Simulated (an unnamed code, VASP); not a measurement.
One calculation of V3F, two programs

```
V F
1.0
     5.37539    0.00000    0.00000
    -2.68770    4.65523    0.00000
     0.00000    0.00000    4.26279
V F
6 2
Direct
  0.84602 0.69204 0.25000
  0.15398 0.84602 0.75000
  0.30796 0.15398 0.25000
  0.15398 0.30796 0.75000
  0.84602 0.15398 0.25000
  0.69204 0.84602 0.75000
  0.33333 0.66667 0.25000
  0.66667 0.33333 0.75000
```

Alike in both runs: functional PBE; k mesh 6 × 6 × 4; occupations gaussian, width 0.1 eV; no spin polarisation.

The unnamed code relaxed the structure, and its values are those at the end. VASP's run is a single point on that final structure, the one shown.

|  | VASP | unnamed code |
| --- | --- | --- |
| version | VASP 6.6.1 | unnamed code |
| potentials or method | VASP PAW PBE potentials, release 64 (V_sv, F) | scalar-relativistic, plane waves, PAW |
| plane-wave cutoff (eV) | 520 | 420 |
| valence electrons in the cell | 92 | 92 |

VASP gave:

- gap on the k mesh at the Fermi level (eV): none
- pressure (GPa): 0.4
- rms of the force components (eV/Å): 0.018

**Question.** Estimate the unnamed code's values.

**Answer.** gap on the k mesh at the Fermi level (eV): none; pressure (GPa): 0.3; rms of the force components (eV/Å): 0.000.

A gap of «none» marks a metal or a gap that the smearing closes. The functional is the same, so the differences come from potentials, cutoffs and numerics.

The k mesh is coarse, so the values compare programs but aren't converged.

Cost of the runs:

|  | unnamed code | VASP |
| --- | --- | --- |
| wall time | 77 s | not given |
| run on | 1 thread | 1 core |
| processor | AMD EPYC 7R43 (Zen 3) | Intel Xeon 6975P-C (Granite Rapids) |
| launch command | `dft run input.yaml --threads 1 --pin off --max-ram 2560MiB --backend cpu --events-out ev --progress --plain --runs-dir out` | `mpirun -np 1 vasp_std > vasp.out` |

Each run was timed once on a host shared with other jobs, which can slow it. The unnamed code's time covers its whole relaxation, of 7 steps. The unnamed code was a development build.
